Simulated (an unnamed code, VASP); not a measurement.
**Al8H in VASP and in the unnamed code**

File INCAR:

```
SYSTEM = Al8H
ALGO = Normal ; DIPOL = 0.5 0.5 0.295
EDIFF = 1E-6 ; ENCUT = 520
GGA = PE ; IDIPOL = 3
ISIF = 2 ; ISMEAR = 0
LASPH = .True. ; LCHARG = .True.
LDIPOL = .True. ; LELF = .True.
LREAL = Auto ; LVACPOTAV = .True.
LVHAR = .True. ; LWAVE = .False.
NBANDS = 40 ; NELM = 60
PREC = Accurate ; SIGMA = 0.1
```

File KPOINTS:

```
k-points
0
Gamma
  5 4 1
  0 0 0
```

Contents of POSCAR:

```
Al8H
1.0
    5.7143028096      0.0000000000      0.0000000000
    0.0000000000      8.0812445328      0.0000000000
    0.0000000000      0.0000000000     22.2437981863
Al H
16 2
Direct
    0.2500000000      0.2500000000      0.1798254042
    0.2500000000      0.7500000000      0.1798254042
    0.7500000000      0.2500000000      0.1798254042
    0.7500000000      0.7500000000      0.1798254042
    0.0000000000      0.0000000000      0.2440489550
    0.0000000000      0.5000000000      0.2440489550
    0.5000000000      0.0000000000      0.2440489550
    0.5000000000      0.5000000000      0.2440489550
    0.2500000000      0.2500000000      0.3102692916
    0.2500000000      0.7500000000      0.3102692916
    0.7500000000      0.2500000000      0.3102692916
    0.7500000000      0.7500000000      0.3102692916
    0.0000000000      0.0000000000      0.3706110853
    0.0000000000      0.5000000000      0.3706110853
    0.5000000000      0.0000000000      0.3706110853
    0.5000000000      0.5000000000      0.3706110853
    0.7500000000     -0.0464037437      0.4483855726
    0.7500000000      0.0464037437      0.4483855726
```

Input for the unnamed code:

```yaml
crystal:
  lattice:
    - [5.7143028096, 0.0, 0.0]
    - [0.0, 8.0812445328, 0.0]
    - [0.0, 0.0, 22.2437981863]
  atoms:
    - { symbol: Al, position: [0.25, 0.25, 0.1798254042] }
    - { symbol: Al, position: [0.25, 0.75, 0.1798254042] }
    - { symbol: Al, position: [0.75, 0.25, 0.1798254042] }
    - { symbol: Al, position: [0.75, 0.75, 0.1798254042] }
    - { symbol: Al, position: [0.0, 0.0, 0.244048955] }
    - { symbol: Al, position: [0.0, 0.5, 0.244048955] }
    - { symbol: Al, position: [0.5, 0.0, 0.244048955] }
    - { symbol: Al, position: [0.5, 0.5, 0.244048955] }
    - { symbol: Al, position: [0.25, 0.25, 0.3102692916] }
    - { symbol: Al, position: [0.25, 0.75, 0.3102692916] }
    - { symbol: Al, position: [0.75, 0.25, 0.3102692916] }
    - { symbol: Al, position: [0.75, 0.75, 0.3102692916] }
    - { symbol: Al, position: [0.0, 0.0, 0.3706110853] }
    - { symbol: Al, position: [0.0, 0.5, 0.3706110853] }
    - { symbol: Al, position: [0.5, 0.0, 0.3706110853] }
    - { symbol: Al, position: [0.5, 0.5, 0.3706110853] }
    - { symbol: H, position: [0.75, -0.0464037437, 0.4483855726] }
    - { symbol: H, position: [0.75, 0.0464037437, 0.4483855726] }
basis:
  ecutwfc: 420
kpoints:
  mp_grid: { grid: [5, 4, 1] }
hamiltonian:
  xc: pbe
scf:
  occupations: { method: gaussian, width: 0.1 }
output:
  forces: true
  eigenvalues: true
efield:
  axis: 3
  dipole_correction: true
  ramp_width: 0.04
```

Alike in both runs: task single point; functional PBE; k mesh 5 × 4 × 1; occupations gaussian, width 0.1 eV; no spin polarisation.

```csv
,VASP,unnamed code
version,VASP 6.6.1,unnamed code
potentials or method,"VASP PAW PBE potentials, release 64 (Al, H)","scalar-relativistic, plane waves, PAW"
plane-wave cutoff (eV),520,420
valence electrons in the cell,50,50
```

```tsv
	VASP	unnamed code	unnamed code less VASP
gap on the k mesh at the Fermi level (eV)	none	none	-
rms of the force components (eV/Å)	0.269	0.270	+0.0008
work function, face that differs most (eV)	3.73	3.73	-0.002
```

Atom by atom the forces differ by 0.002 eV/Å (rms over components). A gap of «none» marks a metal or a gap that the smearing closes. With one functional, cell and mesh, what is left measures potentials, basis and numerics.

How long it took:

- unnamed code: 31 s of wall time on 1 thread of an Intel Xeon Platinum 8259CL (Skylake/Cascade Lake), started by `dft run input.yaml --threads 1 --pin off --max-ram 3072MiB --backend cpu --events-out ev --progress --plain --runs-dir out`.

Each time is that of a single run on a host shared with other jobs, which can slow it. A run may also have computed things that aren't shown. The unnamed code was a development build. These times show the scale of the cost.
